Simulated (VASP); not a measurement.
## V: single point with PBE

The system is V, a slab with vacuum.

```
V
1.0
     2.43756    0.00000    0.00000
     0.00000    2.43756    0.00000
     0.00000    0.00000   16.00000
V
1
Direct
  0.00000 0.00000 0.50000
```

This cell differs from its parent crystal: plane stretched by 1.06.

```
Program                : VASP 6.6.1
Task                   : single point
Functional             : PBE
Potentials or basis    : VASP PAW PBE potentials, release 64 (V_sv)
Cutoff                 : 400 eV
k mesh                 : 17 × 17 × 1
Occupations            : fermi-dirac, width 0.03 eV
Spin                   : no spin polarisation
Dipole correction      : yes
Further INCAR settings : ALGO = Normal; EDIFF = 1e-06; NBANDS = 12; NELMDL = -8
```

| Quantity | Value |
| --- | --- |
| Band gap on the k mesh | zero (an odd number of electrons rules out a gap without spin polarisation) |

Levels at points of the mesh, in eV from the Fermi level:
```
           k point  band 4  band 5  band 6  band 7  band 8  band 9
(0.00, 0.00, 0.00)  -37.25   -4.32   -1.91   -0.74    0.33    2.33
```

Run time: 41 s on 1 thread of Intel Xeon 8481C, with other jobs on the host, peak memory 0.18 GiB.

Caveat: the cell differs from its parent crystal (plane stretched by 1.06).
